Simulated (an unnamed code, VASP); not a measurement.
GePt: VASP beside the unnamed code

```
CELL_PARAMETERS angstrom
5.82873 0.00000 0.00000
0.00000 3.74420 0.00000
0.00000 0.00000 6.18990
ATOMIC_POSITIONS crystal
Ge 0.81318 0.75000 0.58750
Ge 0.18682 0.25000 0.41250
Ge 0.31318 0.75000 0.91250
Ge 0.68682 0.25000 0.08750
Pt 0.00172 0.75000 0.19299
Pt 0.99828 0.25000 0.80701
Pt 0.50172 0.75000 0.30701
Pt 0.49828 0.25000 0.69299
```

Alike in both runs: functional PBE; k mesh 6 × 10 × 6; occupations gaussian, width 0.1 eV; no spin polarisation.

The unnamed code relaxed the structure, and its values are those at the end. VASP's run is a single point on that final structure, the one shown.

```csv
,VASP,unnamed code
version,VASP 6.6.1,unnamed code
potentials or method,"VASP PAW PBE potentials, release 64 (Ge_d, Pt)","scalar-relativistic, plane waves, PAW"
plane-wave cutoff (eV),520,420
valence electrons in the cell,96,128
```

|  | VASP | unnamed code | unnamed code less VASP |
| --- | --- | --- | --- |
| gap on the k mesh at the Fermi level (eV) | none | none | - |
| pressure (GPa) | -0.1 | 0.0 | +0.05 |

A gap of «none» marks a metal or a gap that the smearing closes. With one functional, cell and mesh, what is left measures potentials, basis and numerics. VASP's potentials hold 96 valence electrons a cell and the unnamed code's 128, so a difference there can come from the potentials and not from the codes.

Spin-orbit coupling is off throughout.

How long it took:

- unnamed code: 36 s of wall time on 8 threads of an Intel Xeon Platinum 8559C (Emerald Rapids), started by `dft run input.yaml --threads 8 --pin off --max-ram 24576MiB --backend cpu --events-out ev --progress --plain --runs-dir out`.

Each run was timed once on a shared host, so it is rough. The unnamed code's time covers its whole relaxation, of 7 steps. The unnamed code was a development build.
